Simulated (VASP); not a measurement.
Write the native input for VASP 6.6.1 that does the following.

```yaml
Task: relaxation of cell and atoms
Functional: r2SCAN
Potentials_or_basis: VASP PAW PBE potentials, release 64 (B, P)
Cutoff: 550 eV
k_mesh: 8 × 8 × 8
Occupations: gaussian, width 0.02 eV
Spin: no spin polarisation
Dipole_correction: no
Further_INCAR_settings: ALGO = Normal; EDIFF = 1e-07; IBRION = 2; EDIFFG = -0.002; NSW = 100; ISIF = 3
```

BP:

```
B P
1.0
     0.00000    2.26900    2.26900
     2.26900    0.00000    2.26900
     2.26900    2.26900    0.00000
B P
1 1
Direct
  0.00000 0.00000 0.00000
  0.25000 0.25000 0.25000
```

One way to write it, as run:

POSCAR

```
BP
1.0
    0.0000000000      2.2690000000      2.2690000000
    2.2690000000      0.0000000000      2.2690000000
    2.2690000000      2.2690000000      0.0000000000
B P
1 1
Direct
    0.0000000000      0.0000000000      0.0000000000
    0.2500000000      0.2500000000      0.2500000000
```

INCAR.step1

```
SYSTEM = BP
PREC = Accurate
ENCUT = 550
ISMEAR = 0
SIGMA = 0.02
LREAL = .False.
LASPH = .True.
NELM = 120
GGA = PE
ALGO = Normal
EDIFF = 1E-5
LWAVE = .True.
LCHARG = .False.
GGA_COMPAT = .False.
IBRION = 2
ISIF = 3
EDIFFG = -0.005
NELMIN = 4
NSW = 100
```

INCAR.step2

```
SYSTEM = BP
PREC = Accurate
ENCUT = 550
EDIFF = 1E-7
ISMEAR = 0
SIGMA = 0.02
LREAL = .False.
LASPH = .True.
NELM = 120
ALGO = Normal
ISIF = 3
LWAVE = .False.
LCHARG = .False.
METAGGA = R2SCAN
LMIXTAU = .True.
IBRION = 2
NSW = 100
EDIFFG = -0.002
ISTART = 1
GGA_COMPAT = .False.
NELMIN = 4
```

KPOINTS

```
regular mesh
0
Gamma
  8 8 8
  0 0 0
```

Potentials or basis: VASP PAW PBE potentials, release 64 (B, P).

Command:

```bash
$ cat potpaw_PBE.64/B/POTCAR potpaw_PBE.64/P/POTCAR > POTCAR
$ cp INCAR.step1 INCAR
$ mpirun -np 1 vasp_std > vasp.out
$ cp INCAR.step2 INCAR
$ mpirun -np 1 vasp_std > vasp.out
```

It gave:

```
Relaxed volume                        : 11.64 Å³/atom
Relaxed cell                          : a = 3.205 Å, b = 3.205 Å, c = 3.205 Å, α = 60.00°, β = 60.00°, γ = 60.00°
Space group after relaxing (to 0.1 Å) : F-43m (No. 216)
Energy gained by relaxing             : 0.1 meV/atom
Ionic steps                           : 3
Pressure after relaxing               : 0.0 GPa
Band gap on the k mesh                : 1.47 eV (least direct gap 3.65 eV)
```

Caveat: the PAW data sets were made with another functional, which shifts forces and pressure a little.

Wall time 110 s on 1 thread of Intel Xeon 8481C (shared host), peak memory 0.15 GiB.
